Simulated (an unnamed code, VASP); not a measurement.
## ScInSbP3: VASP beside the unnamed code

```
Sc In Sb P
1.0
     4.99475    0.00000    0.00000
     0.00000    4.99475    0.00000
     0.00000    0.00000    5.87626
Sc In Sb P
1 1 1 3
Direct
  0.00000 0.00000 0.00000
  0.50000 0.50000 0.50000
  0.00000 0.00000 0.50000
  0.00000 0.50000 0.00000
  0.50000 0.00000 0.00000
  0.50000 0.50000 0.00000
```

Alike in both runs: task relaxation of cell and atoms; functional PBE; k mesh 4 × 4 × 4; occupations gaussian, width 0.1 eV; no spin polarisation.

```csv
,VASP,unnamed code
version,VASP 6.6.1,unnamed code
potentials or method,"VASP PAW PBE potentials, release 64 (Sc_sv, In_d, Sb, P)","scalar-relativistic, plane waves, PAW"
plane-wave cutoff (eV),600,420
valence electrons in the cell,44,54
```

```csv
,VASP,unnamed code,unnamed code less VASP
"gap on the k mesh at the Fermi level, each at its own relaxed structure (eV)",none,none,-
relaxed volume (Å³/atom),23.89,23.91,+0.019
relaxed length of the cell vector where the two differ most in proportion (Å),5.831,5.817,-0.0144
```

A gap of «none» marks a metal or a gap that the smearing closes. VASP's potentials hold 44 valence electrons a cell and the unnamed code's 54, so a difference there can come from the potentials and not from the codes.

Spin-orbit coupling is off throughout.

Cost of the runs:

|  | VASP | unnamed code |
| --- | --- | --- |
| wall time | not given | 52 s |
| run on | 1 core | 1 thread |
| processor | virtual AMD Turin | AMD EPYC 7571 |
| launch command | `mpirun -np 1 vasp_std > vasp.out` | `dft run input.yaml --threads 1 --pin off --max-ram 2560MiB --backend cpu --events-out ev --progress --plain --runs-dir out` |

Each run was timed once on a shared host, so it is rough. The unnamed code's time covers its whole relaxation, of 3 steps. The unnamed code was a development build. These times show the scale of the cost.
